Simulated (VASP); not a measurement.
# NaScF6 (Fm-3m) in VASP: single point with PBE

Aim: the single point of NaScF6 with PBE.

Everything below comes from runs of VASP 6.6.1. Logs are shortened: lines on timing, memory, paths and dates and some standing lists are left out, and cuts for length are marked.

## Step 1: The cell of the first run

The structure is cubic, space group Fm-3m (No. 225). Conventional cell: a = 8.385 Å, b = 8.385 Å, c = 8.385 Å, α = 90.00°, β = 90.00°, γ = 90.00°. F (site symmetry 4mm) has 1 Sc at 1.78 Å and 1 Na at 2.41 Å and 4 F at 2.51 Å within 2.6 Å. Within 2.4 Å of Sc (site symmetry m-3m) lie 6 F at 1.78 Å. Na (site symmetry m-3m) has 6 F at 2.41 Å within 3.2 Å.

## Step 2: Single point, PBE

INCAR

```
ALGO     = Normal         # electronic algorithm
EDIFF    = 1E-6           # SCF threshold, eV
ENCUT    = 600            # plane-wave cutoff, eV
GGA      = PE             # functional
GGA_COMPAT= F            
ISIF     = 2              # what is computed and relaxed
ISMEAR   = -1             # smearing method
LASPH    = T              # aspherical terms in the spheres
LCHARG   = F              # write CHGCAR
LREAL    = F              # projectors in reciprocal space
LWAVE    = F              # write WAVECAR
NBANDS   = 40             # bands
NELM     = 120            # most SCF steps
PREC     = Accurate       # precision mode
SIGMA    = 0.0879         # smearing width, eV
```

KPOINTS

```
k-points
0
Gamma
  7 7 7
```

POSCAR

```
NaScF6
1.0
    0.0000000000      4.1925400000      4.1925400000
    4.1925400000      0.0000000000      4.1925400000
    4.1925400000      4.1925400000      0.0000000000
F Sc Na
6 1 1
Direct
    0.7880000000      0.2120000000      0.2120000000
    0.2120000000      0.7880000000      0.2120000000
    0.2120000000      0.7880000000      0.7880000000
    0.7880000000      0.2120000000      0.7880000000
    0.2120000000      0.2120000000      0.7880000000
    0.7880000000      0.7880000000      0.2120000000
    0.0000000000      0.0000000000      0.0000000000
    0.5000000000      0.5000000000      0.5000000000
```

Potentials or basis: VASP PAW PBE potentials, release 64 (F, Sc_sv, Na_pv).

Launch:

```console
$ cat potpaw_PBE.64/F/POTCAR potpaw_PBE.64/Sc_sv/POTCAR potpaw_PBE.64/Na_pv/POTCAR > POTCAR
$ mpirun -np 1 vasp_std > vasp.out
```

OUTCAR:

```text
EDIFF = 1E-6
   ENCUT = 600
   GGA = PE
   ISIF = 2
   ISMEAR = -1
   LASPH = T
   LREAL = F
   NELM = 120
   PREC = Accurate

 ion  position               nearest neighbor table
   1  0.788  0.212  0.212-   7 1.78
   2  0.212  0.788  0.212-   7 1.78
   3  0.212  0.788  0.788-   7 1.78
   4  0.788  0.212  0.788-   7 1.78
   5  0.212  0.212  0.788-   7 1.78
   6  0.788  0.788  0.212-   7 1.78
   7  0.000  0.000  0.000-   1 1.78   2 1.78   3 1.78   4 1.78   5 1.78   6 1.78
   8  0.500  0.500  0.500-

  LATTYP: Found a face centered cubic cell.
 ALAT       =     8.3850800000

  Lattice vectors:

 A1 = (   0.0000000000,   4.1925400000,   4.1925400000)
 A2 = (   4.1925400000,   0.0000000000,   4.1925400000)
 A3 = (   4.1925400000,   4.1925400000,   0.0000000000)

Analysis of symmetry for initial positions (statically):
=====================================================================
 Subroutine PRICEL returns:
 Original cell was already a primitive cell.

 Routine SETGRP: Setting up the symmetry group for a
 face centered cubic supercell.

 Subroutine GETGRP returns: Found 48 space group operations
 (whereof 48 operations were pure point group operations)
 out of a pool of 48 trial point group operations.

The static configuration has the point symmetry O_h .

Analysis of symmetry for dynamics (positions and initial velocities):
=====================================================================
 Subroutine PRICEL returns:
 Original cell was already a primitive cell.

 Routine SETGRP: Setting up the symmetry group for a
 face centered cubic supercell.

 Subroutine GETGRP returns: Found 48 space group operations
 (whereof 48 operations were pure point group operations)
 out of a pool of 48 trial point group operations.

The dynamic configuration has the point symmetry O_h .

 Subroutine INISYM returns: Found 48 space group operations
 (whereof 48 operations are pure point group operations),
 and found     1 'primitive' translations

----------------------------------------------------------------------------------------

                                     Primitive cell

[... 96 lines left out ...]
   NELM   =    120;   NELMIN=  2; NELMDL= -5     # of ELM steps
   EDIFF  = 0.1E-05   stopping-criterion for ELM
   LREAL  =      F    real-space projection
   EDIFFG = 0.1E-04   stopping-criterion for IOM
   NSW    =      0    number of steps for IOM
   IBRION =     -1    ionic relax: 0-MD 1-quasi-New 2-CG
   NFREE  =      0    steps in history (QN), initial steepest desc. (CG)
   ISIF   =      2    stress and relaxation
   ISYM   =      2    0-nonsym 1-usesym 2-fastsym
   POTIM  = 0.5000    time-step for ionic-motion
   TEBEG  =    0.0;   TEEND  =   0.0 temperature during run
   PSTRESS=    0.0 pullay stress
   NELECT =      60.0000    total number of electrons
   NUPDOWN=      -1.0000    fix difference up-down
   EMIN   =  10.00;   EMAX   =-10.00  energy-range for DOS
   EFERMI =   0.00;   METHOD = LEGACY
   ISMEAR =    -1;   SIGMA  =   0.09  broadening in eV -4-tet -1-fermi 0-gaus
   EFERMI_NEDOS =   21; number of points for ismear=-14 and -15
   IALGO  =     38    algorithm
   IMIX   =      4    mixing-type and parameters
     AMIX     =   0.40;   BMIX     =  1.00
     AMIX_MAG =   1.60;   BMIX_MAG =  1.00
  volume/ion in A,a.u.               =      18.42       124.33
  Fermi-wavevector in a.u.,A,eV,Ry     =   1.213309  2.292821 20.029387  1.472118
  Thomas-Fermi vector in A             =   2.348765
   LORBIT       =      0    0 simple, 1 ext, 2 COOP (PROOUT), +10 PAW based schemes
   GGA     = PE    functional components
   LHFCALC =     F    Hartree Fock is set to
   AEXX    =    0.0000 exact exchange contribution
   IVDW    =     0    specifies the selected vdW correction
   LEPSILON=     F    determine dielectric tensor
   LRPA    =     F    only Hartree local field effects (RPA)
 non-spin polarized calculation
  energy-cutoff  :      600.00
  volume of cell :      147.39
 maximum number of plane-waves:      4957
   NGX = 23   NGY = 23   NGZ = 23

 number of electron      59.9999988 magnetization

 Free energy of the ion-electron system (eV)
  ---------------------------------------------------
  ext. energy  EPLUGINS =         0.00000000
  ---------------------------------------------------
  free energy    TOTEN  =       -34.19620701 eV

  energy without entropy =      -33.79763652  energy(sigma->0) =      -33.99692177

 E-fermi :  -5.2123     XC(G=0):  -7.1862

 val. band max:       -5.2135405181   @ k =   0.0000   0.0000   0.0000
 cond. band min:       2.9320857791   @ k =   0.0000   0.0000   0.0000
 fundamental gap:      8.1456262972
 Fermi energy:        -5.2122656949

 k-point     1 :       0.0000    0.0000    0.0000
  band No.  band energies     occupation
      1     -48.4542      2.00000
      2     -28.9755      2.00000
      3     -28.9755      2.00000
      4     -28.9755      2.00000
      5     -25.1503      2.00000
      6     -25.0821      2.00000
[... 849 lines left out ...]
     39       8.5182      0.00000
     40       9.0156      0.00000

------------------------ aborting loop because EDIFF is reached ----------------------------------------

  FORCE on cell =-STRESS in cart. coord.  units (eV):
  Direction    XX          YY          ZZ          XY          YZ          ZX
  --------------------------------------------------------------------------------------
  -------------------------------------------------------------------------------------
  Total       21.6937490     21.6937490     21.6937490      0.0000000      0.0000000      0.0000000
  in kB      235.8215843    235.8215843    235.8215843      0.0000000      0.0000000      0.0000000
  external PRESSURE =     235.8215843 kB  Pullay stress =       0.0000000 kB

 VOLUME and BASIS-vectors are now :
 -----------------------------------------------------------------------------
  energy-cutoff  :      600.00
  volume of cell :      147.39
      direct lattice vectors                 reciprocal lattice vectors
     0.000000000  4.192540000  4.192540000    -0.119259447  0.119259447  0.119259447
     4.192540000  0.000000000  4.192540000     0.119259447 -0.119259447  0.119259447
     4.192540000  4.192540000  0.000000000     0.119259447  0.119259447 -0.119259447

 POSITION                                       TOTAL-FORCE (eV/Angst)
 -----------------------------------------------------------------------------------
      1.77764      4.19254      4.19254         6.476942      0.000000      0.000000
      4.19254      1.77764      4.19254         0.000000      6.476942      0.000000
      6.60744      4.19254      4.19254        -6.476942      0.000000      0.000000
      4.19254      6.60744      4.19254         0.000000     -6.476942      0.000000
      4.19254      4.19254      1.77764         0.000000      0.000000      6.476942
      4.19254      4.19254      6.60744         0.000000      0.000000     -6.476942
      0.00000      0.00000      0.00000         0.000000      0.000000      0.000000
      4.19254      4.19254      4.19254         0.000000      0.000000      0.000000
 -----------------------------------------------------------------------------------
    total drift:                                0.000000      0.000000     -0.000000

  FREE ENERGIE OF THE ION-ELECTRON SYSTEM (eV)
  ---------------------------------------------------
  free  energy   TOTEN  =       -34.1962070057 eV

  energy  without entropy=      -33.7976365244  energy(sigma->0) =      -33.99692177
```

OSZICAR:

```text
N       E                     dE             d eps       ncg     rms          rms(c)
DAV:   1     0.937468442311E+03    0.93747E+03   -0.31316E+04  1600   0.170E+03
DAV:   2     0.746403743553E+02   -0.86283E+03   -0.83522E+03  2008   0.502E+02
DAV:   3    -0.324282394813E+02   -0.10707E+03   -0.10550E+03  2064   0.200E+02
DAV:   4    -0.373187581957E+02   -0.48905E+01   -0.47591E+01  2232   0.484E+01
DAV:   5    -0.374609439401E+02   -0.14219E+00   -0.14195E+00  2016   0.727E+00    0.361E+01
DAV:   6    -0.342323443407E+02    0.32286E+01   -0.11441E+01  2400   0.301E+01    0.195E+01
DAV:   7    -0.341839901816E+02    0.48354E-01   -0.10924E+00  2232   0.872E+00    0.810E+00
DAV:   8    -0.341918028965E+02   -0.78127E-02   -0.11677E-01  1872   0.280E+00    0.524E-01
DAV:   9    -0.341946321463E+02   -0.28292E-02   -0.10160E-02  1896   0.810E-01    0.171E-01
DAV:  10    -0.341962382549E+02   -0.16061E-02   -0.10790E-03  2000   0.284E-01    0.810E-02
DAV:  11    -0.341962663653E+02   -0.28110E-04   -0.25015E-04  1696   0.104E-01    0.158E-02
DAV:  12    -0.341962113481E+02    0.55017E-04   -0.31570E-05  2176   0.501E-02    0.793E-03
DAV:  13    -0.341962069854E+02    0.43627E-05   -0.48229E-06  1928   0.233E-02    0.306E-03
DAV:  14    -0.341962070057E+02   -0.20329E-07   -0.12380E-06  1400   0.828E-03
   1 F= -.34196207E+02 E0= -.33996922E+02  d E =-.398570E+00
```

Wall time 2.8 min (1 thread of Intel Xeon 8481C, shared host); peak memory 0.39 GiB.

Results:

```yaml
Free_energy: -34.1962 eV
Pressure: 23.6 GPa
Largest_force: 6.477 eV/Å
Band_gap_on_the_k_mesh: zero (bands 30 and 31 overlap by 0.08 eV)
```

Forces in eV/Å, atoms in the order of the input:
```
F    6.477  0.000  0.000
F    0.000  6.477  0.000
F   -6.477  0.000  0.000
F    0.000 -6.477  0.000
F    0.000  0.000  6.477
F    0.000  0.000 -6.477
Sc   0.000  0.000  0.000
Na   0.000  0.000  0.000
```

Levels at points of the mesh, in eV from the Fermi level:
```csv
k point,band 27,band 28,band 29,band 30,band 31,band 32,band 33,band 34,band 35,band 36
"(0.00, 0.00, 0.00)",-0.18,-0.18,0.00,0.00,0.00,8.14,10.02,10.02,10.02,12.35
```

Caveat: the cell stands under pressure; forces of over 1 eV/Å act on the atoms, so gaps and moduli don't describe the material at rest.

The gap in the log of VASP goes by the Fermi energy; the results here count the filled bands.